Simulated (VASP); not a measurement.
Here is a VASP 6.6.1 calculation.

INCAR

```
  ALGO = Normal
  EDIFF = 1E-6
  ENCUT = 500
  GGA = PE
  GGA_COMPAT = F
  ISIF = 2
  ISMEAR = 0
  LASPH = T
  LCHARG = T
  LELF = T
  LREAL = F
  LVHAR = T
  LWAVE = F
  NBANDS = 18
  NELM = 120
  PREC = Accurate
  SIGMA = 0.01
```

File KPOINTS:

```
k-points
0
Gamma
  8 8 6
```

The input POSCAR:

```
P
1.0
    1.6694264400     -5.5369543650      0.0000000000
    1.6694264400      5.5369543650      0.0000000000
    0.0000000000      0.0000000000      4.6034271300
P
4
Direct
    0.9041431300      0.0958568700      0.5888151700
    0.5958568700      0.4041431300      0.0888151700
    0.4041431300      0.5958568700      0.9111848300
    0.0958568700      0.9041431300      0.4111848300
```

Potentials or basis: VASP PAW PBE potentials, release 64 (P).

The run is started by

```console
$ cat potpaw_PBE.64/P/POTCAR > POTCAR
$ mpirun -np 1 vasp_std > vasp.out
```

**Question.** What does it give for the largest force?

**Answer.** 0.125 eV/Å.

**Question.** What does it give for the band gap on the k mesh?

**Answer.** 0.19 eV.

Stress tensor (GPa, compression positive):
```
-1.94  0.00  0.00
 0.00 -0.59  0.00
 0.00  0.00 -0.79
```

A k mesh can miss the band edges.

Timing: the PBE single point behind this (4 atoms in its input) took 3.4 min (wall time) on one MPI rank of Intel Xeon 8259CL. The host was shared, so the time is rough.
